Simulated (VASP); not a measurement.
# Ti4RuC (F-43m) in VASP: single point with PBE

Aim: the single point of Ti4RuC with PBE.

All numbers are computed with VASP 6.6.1; they aren't measurements. Logs are shortened: lines on timing, memory, paths and dates and some standing lists are left out, and cuts for length are marked.

### Step 1. The cell of the first run

The structure is cubic, space group F-43m (No. 216). Conventional cell: a = 7.026 Å, b = 7.026 Å, c = 7.026 Å, α = 90.00°, β = 90.00°, γ = 90.00°. Within 3.3 Å of Ti (site symmetry 3m) lie 6 Ti at 2.46 to 2.50 Å and 3 Ru at 2.91 Å and 3 C at 2.92 Å. Within 3.8 Å of Ru (site symmetry -43m) lie 12 Ti at 2.91 Å and 4 C at 3.04 Å. Within 3.8 Å of C (site symmetry -43m) lie 12 Ti at 2.92 Å and 4 Ru at 3.04 Å.

The cell was generated, and may not be a known phase.

### Step 2. Single point, PBE

INCAR

```
SYSTEM = Ti4RuC
  PREC = Accurate
  ENCUT = 600
  EDIFF = 1E-6
  ISMEAR = 0
  SIGMA = 0.2
  LREAL = .FALSE.
  LASPH = .TRUE.
  NELM = 120
  ALGO = Normal
  ISIF = 2
  LWAVE = .FALSE.
  LCHARG = .FALSE.
  GGA = PE
  NBANDS = 42
  GGA_COMPAT = .FALSE.
```

KPOINTS

```
regular mesh
0
G
  4 4 4
  0 0 0
```

POSCAR

```
Ti4RuC
1.0
    0.0000000000      3.5130646392      3.5130646392
    3.5130646392      0.0000000000      3.5130646392
    3.5130646392      3.5130646392      0.0000000000
Ti Ru C
4 1 1
Direct
    0.1239666187      0.1239666187      0.1239666187
    0.1239666187      0.1239666187      0.6281001439
    0.1239666187      0.6281001439      0.1239666187
    0.6281001439      0.1239666187      0.1239666187
    0.7500000000      0.7500000000      0.7500000000
    0.5000000000      0.5000000000      0.5000000000
```

Potentials or basis: VASP PAW PBE potentials, release 64 (Ti_sv, Ru_pv, C).

Run with:

```
$ cat potpaw_PBE.64/Ti_sv/POTCAR potpaw_PBE.64/Ru_pv/POTCAR potpaw_PBE.64/C/POTCAR > POTCAR
$ mpirun -np 1 vasp_std > vasp.out
```

OUTCAR:

```text
SYSTEM = Ti4RuC
   PREC = Accurate
   ENCUT = 600
   EDIFF = 1E-6
   ISMEAR = 0
   LREAL = .FALSE.
   LASPH = .TRUE.
   NELM = 120
   ISIF = 2
   GGA = PE

 ion  position               nearest neighbor table
   1  0.124  0.124  0.124-   2 2.46   3 2.46   4 2.46   4 2.50   3 2.50   2 2.50   5 2.91   5 2.91
                             5 2.91
   2  0.124  0.124  0.628-   1 2.46   3 2.46   4 2.46   3 2.50   4 2.50   1 2.50   5 2.91   5 2.91
                             5 2.91
   3  0.124  0.628  0.124-   1 2.46   2 2.46   4 2.46   4 2.50   2 2.50   1 2.50   5 2.91   5 2.91
                             5 2.91
   4  0.628  0.124  0.124-   1 2.46   2 2.46   3 2.46   3 2.50   2 2.50   1 2.50   5 2.91   5 2.91
                             5 2.91
   5  0.750  0.750  0.750-   2 2.91   4 2.91   2 2.91   3 2.91   3 2.91   4 2.91   1 2.91   1 2.91
                             1 2.91   2 2.91   3 2.91   4 2.91
   6  0.500  0.500  0.500-

  LATTYP: Found a face centered cubic cell.
 ALAT       =     7.0261292784

  Lattice vectors:

 A1 = (   0.0000000000,   3.5130646392,   3.5130646392)
 A2 = (   3.5130646392,   0.0000000000,   3.5130646392)
 A3 = (   3.5130646392,   3.5130646392,   0.0000000000)

Analysis of symmetry for initial positions (statically):
=====================================================================
 Subroutine PRICEL returns:
 Original cell was already a primitive cell.

 Routine SETGRP: Setting up the symmetry group for a
 face centered cubic supercell.

 Subroutine GETGRP returns: Found 24 space group operations
 (whereof 24 operations were pure point group operations)
 out of a pool of 48 trial point group operations.

The static configuration has the point symmetry T_d .

Analysis of symmetry for dynamics (positions and initial velocities):
=====================================================================
 Subroutine PRICEL returns:
 Original cell was already a primitive cell.

 Routine SETGRP: Setting up the symmetry group for a
 face centered cubic supercell.

 Subroutine GETGRP returns: Found 24 space group operations
 (whereof 24 operations were pure point group operations)
 out of a pool of 48 trial point group operations.

The dynamic configuration has the point symmetry T_d .

 Subroutine INISYM returns: Found 24 space group operations
 (whereof 24 operations are pure point group operations),
 and found     1 'primitive' translations

[... 84 lines left out ...]
   NELM   =    120;   NELMIN=  2; NELMDL= -5     # of ELM steps
   EDIFF  = 0.1E-05   stopping-criterion for ELM
   LREAL  =      F    real-space projection
   EDIFFG = 0.1E-04   stopping-criterion for IOM
   NSW    =      0    number of steps for IOM
   IBRION =     -1    ionic relax: 0-MD 1-quasi-New 2-CG
   NFREE  =      0    steps in history (QN), initial steepest desc. (CG)
   ISIF   =      2    stress and relaxation
   ISYM   =      2    0-nonsym 1-usesym 2-fastsym
   POTIM  = 0.5000    time-step for ionic-motion
   TEBEG  =    0.0;   TEEND  =   0.0 temperature during run
   PSTRESS=    0.0 pullay stress
   NELECT =      66.0000    total number of electrons
   NUPDOWN=      -1.0000    fix difference up-down
   EMIN   =  10.00;   EMAX   =-10.00  energy-range for DOS
   EFERMI =   0.00;   METHOD = LEGACY
   ISMEAR =     0;   SIGMA  =   0.20  broadening in eV -4-tet -1-fermi 0-gaus
   EFERMI_NEDOS =   21; number of points for ismear=-14 and -15
   IALGO  =     38    algorithm
   IMIX   =      4    mixing-type and parameters
     AMIX     =   0.40;   BMIX     =  1.00
     AMIX_MAG =   1.60;   BMIX_MAG =  1.00
  volume/ion in A,a.u.               =      14.45        97.53
  Fermi-wavevector in a.u.,A,eV,Ry     =   1.494721  2.824612 30.397994  2.234190
  Thomas-Fermi vector in A             =   2.606957
   LORBIT       =      0    0 simple, 1 ext, 2 COOP (PROOUT), +10 PAW based schemes
   GGA     = PE    functional components
   LHFCALC =     F    Hartree Fock is set to
   AEXX    =    0.0000 exact exchange contribution
   IVDW    =     0    specifies the selected vdW correction
   LEPSILON=     F    determine dielectric tensor
   LRPA    =     F    only Hartree local field effects (RPA)
 non-spin polarized calculation
 Gauss-broadening in eV      SIGMA  =   0.20
  energy-cutoff  :      600.00
  volume of cell :       86.71
 maximum number of plane-waves:      2914
   NGX = 19   NGY = 19   NGZ = 19

 number of electron      65.9999996 magnetization

 Free energy of the ion-electron system (eV)
  ---------------------------------------------------
  ext. energy  EPLUGINS =         0.00000000
  ---------------------------------------------------
  free energy    TOTEN  =       -43.83266714 eV

  energy without entropy =      -43.73578802  energy(sigma->0) =      -43.78422758

 E-fermi :   8.9939     XC(G=0): -12.0925

 val. band max:        8.9255388452   @ k =   0.5000   0.5000   0.0000
 cond. band min:       9.0015873903   @ k =   0.5000   0.5000   0.0000
 fundamental gap:      0.0760485451
 Fermi energy:         8.9939221674

 k-point     1 :       0.0000    0.0000    0.0000
  band No.  band energies     occupation
      1     -47.4845      2.00000
      2     -47.0232      2.00000
      3     -47.0232      2.00000
      4     -47.0232      2.00000
      5     -33.1141      2.00000
      6     -33.1141      2.00000
[... 349 lines left out ...]
     41      10.8988      0.00000
     42      11.6716      0.00000

------------------------ aborting loop because EDIFF is reached ----------------------------------------

  FORCE on cell =-STRESS in cart. coord.  units (eV):
  Direction    XX          YY          ZZ          XY          YZ          ZX
  --------------------------------------------------------------------------------------
  -------------------------------------------------------------------------------------
  Total        0.0124619      0.0124619      0.0124619     -0.0000000      0.0000000     -0.0000000
  in kB        0.2302539      0.2302539      0.2302539     -0.0000000      0.0000000     -0.0000000
  external PRESSURE =       0.2302539 kB  Pullay stress =       0.0000000 kB

 VOLUME and BASIS-vectors are now :
 -----------------------------------------------------------------------------
  energy-cutoff  :      600.00
  volume of cell :       86.71
      direct lattice vectors                 reciprocal lattice vectors
     0.000000000  3.513064639  3.513064639    -0.142325875  0.142325875  0.142325875
     3.513064639  0.000000000  3.513064639     0.142325875 -0.142325875  0.142325875
     3.513064639  3.513064639  0.000000000     0.142325875  0.142325875 -0.142325875

 POSITION                                       TOTAL-FORCE (eV/Angst)
 -----------------------------------------------------------------------------------
      0.87101      0.87101      0.87101         0.004214      0.004214      0.004214
      2.64206      2.64206      0.87101        -0.004214     -0.004214      0.004214
      2.64206      0.87101      2.64206        -0.004214      0.004214     -0.004214
      0.87101      2.64206      2.64206         0.004214     -0.004214     -0.004214
      5.26960      5.26960      5.26960        -0.000000      0.000000      0.000000
      3.51306      3.51306      3.51306        -0.000000     -0.000000      0.000000
 -----------------------------------------------------------------------------------
    total drift:                               -0.000000     -0.000000     -0.000000

  FREE ENERGIE OF THE ION-ELECTRON SYSTEM (eV)
  ---------------------------------------------------
  free  energy   TOTEN  =       -43.8326671365 eV

  energy  without entropy=      -43.7357880187  energy(sigma->0) =      -43.78422758
```

OSZICAR:

```text
N       E                     dE             d eps       ncg     rms          rms(c)
DAV:   1     0.100534712029E+04    0.10053E+04   -0.36810E+04   672   0.215E+03
DAV:   2     0.715408387716E+02   -0.93381E+03   -0.91205E+03   672   0.650E+02
DAV:   3    -0.330236585778E+02   -0.10456E+03   -0.99383E+02  1044   0.188E+02
DAV:   4    -0.457046600108E+02   -0.12681E+02   -0.12355E+02  1048   0.580E+01
DAV:   5    -0.464543638732E+02   -0.74970E+00   -0.74614E+00  1040   0.120E+01    0.216E+01
DAV:   6    -0.442722909237E+02    0.21821E+01   -0.14153E+01  1006   0.252E+01    0.848E+00
DAV:   7    -0.440276131189E+02    0.24468E+00   -0.38772E+00  1000   0.101E+01    0.693E+00
DAV:   8    -0.439607388845E+02    0.66874E-01   -0.26761E+00   880   0.766E+00    0.440E+00
DAV:   9    -0.438058702275E+02    0.15487E+00   -0.74573E-01   982   0.531E+00    0.157E+00
DAV:  10    -0.438330028575E+02   -0.27133E-01   -0.12663E-01  1000   0.196E+00    0.568E-01
DAV:  11    -0.438327289716E+02    0.27389E-03   -0.16001E-02  1040   0.696E-01    0.145E-01
DAV:  12    -0.438327410041E+02   -0.12032E-04   -0.90428E-04   952   0.226E-01    0.685E-02
DAV:  13    -0.438326598268E+02    0.81177E-04   -0.18587E-04  1024   0.815E-02    0.255E-02
DAV:  14    -0.438326672257E+02   -0.73989E-05   -0.42604E-05   880   0.478E-02    0.955E-03
DAV:  15    -0.438326671365E+02    0.89156E-07   -0.41409E-06   760   0.136E-02
   1 F= -.43832667E+02 E0= -.43784228E+02  d E =-.968791E-01
```

stdout:

```text
POSCAR found type information on POSCAR TiRuC
 POSCAR found :  3 types and       6 ions
 scaLAPACK will be used
 LDA part: xc-table for (Slater+PW92), standard interpolation
 POSCAR, INCAR and KPOINTS ok, starting setup
 FFT: planning ... GRIDC
 FFT: planning ... GRID_SOFT
 FFT: planning ... GRID
 WAVECAR not read
 entering main loop
```

It took 95 s on 1 thread of Intel Xeon 8481C, shared host; peak memory 0.24 GiB.

What came out:

```
Free energy            : -43.8327 eV
Pressure               : 0.0 GPa
Largest force          : 0.007 eV/Å
Band gap on the k mesh : zero (bands 33 and 34 overlap by 0.56 eV)
```

Forces on the atoms (eV/Å):
```
Ti   0.004  0.004  0.004
Ti  -0.004 -0.004  0.004
Ti  -0.004  0.004 -0.004
Ti   0.004 -0.004 -0.004
Ru   0.000  0.000  0.000
C    0.000  0.000  0.000
```

Caveat: the k points lie up to 0.39 Å⁻¹ apart, too coarse for converged energies and pressures of a metal.

The gap in the log of VASP goes by the Fermi energy; the results here count the filled bands.